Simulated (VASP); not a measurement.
Ge, 2 atoms in the cell. The structure is cubic, space group Fd-3m (No. 227). The conventional cell has a = 5.673 Å, b = 5.673 Å, c = 5.673 Å, α = 90.00°, β = 90.00°, γ = 90.00°. Ge (site symmetry -43m) has 4 Ge at 2.46 Å within 3.2 Å. 

- Program: VASP 6.6.1
- Task: single point
- Functional: r2SCAN
- Potentials or basis: VASP PAW PBE potentials, release 64 (Ge_d)
- Cutoff: 550 eV
- k mesh: 8 × 8 × 8
- Occupations: gaussian, width 0.02 eV
- Spin: no spin polarisation
- Dipole correction: no
- Further INCAR settings: ALGO = Normal; EDIFF = 1e-06; NBANDS = 21

Potentials or basis: VASP PAW PBE potentials, release 64 (Ge_d).

Launch:

```console
$ cat potpaw_PBE.64/Ge_d/POTCAR > POTCAR
$ cp INCAR.step1 INCAR
$ mpirun -np 1 vasp_std > vasp.out
$ cp INCAR.step2 INCAR
$ mpirun -np 1 vasp_std > vasp.out
```

Hardware: 1 thread of Intel(R) Xeon(R) Processor (Emerald Rapids) (shared host).

Problem. Estimate the wall time of this run.

Solution. Wall time 82 s on 1 thread of Intel(R) Xeon(R) Processor (Emerald Rapids) (shared host), peak memory 0.19 GiB. Counts: k points 29.
